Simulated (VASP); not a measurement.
Input of a VASP 6.6.1 run:

File INCAR:

```
PREC = Accurate
ENCUT = 500
EDIFF = 1E-6
ISMEAR = 0
SIGMA = 0.05
LREAL = False
LASPH = True
NELM = 120
ALGO = Normal
ISIF = 2
LWAVE = False
LCHARG = True
GGA = PS
LELF = True
LVHAR = True
NBANDS = 15
GGA_COMPAT = False
```

File KPOINTS:

```
Automatic mesh
0
Gamma
  6 6 6
```

POSCAR

```
CsBr
1.0
    4.1342037484      0.0000000000      0.0000000000
    0.0000000000      4.1342037484      0.0000000000
    0.0000000000      0.0000000000      4.1342037484
Cs Br
1 1
Direct
    0.0731624373      0.0000000000      0.0000000000
    0.3783078845      0.5000000000      0.5000000000
```

Potentials or basis: VASP PAW PBE potentials, release 64 (Cs_sv, Br).

Launch:

```console
$ cat potpaw_PBE.64/Cs_sv/POTCAR potpaw_PBE.64/Br/POTCAR > POTCAR
$ mpirun -np 1 vasp_std > vasp.out
```

(1) What does it give for the largest force?

(2) What does it give for the pressure?

(3) What does it give for the band gap on the k mesh?

Results:

(1) 1.166 eV/Å.

(2) 5.9 GPa.

(3) 4.39 eV, indirect (least direct gap 4.40 eV).

Caveat: the PAW data sets were made with another functional, which shifts forces and pressure a little; spin-orbit coupling is left out, which moves the levels of the heavy elements.

The PBEsol single point behind this (2 atoms in its input) took 51 s (wall time) on one MPI rank of Intel Xeon 8259CL. The host was shared with other jobs, which can slow a run.
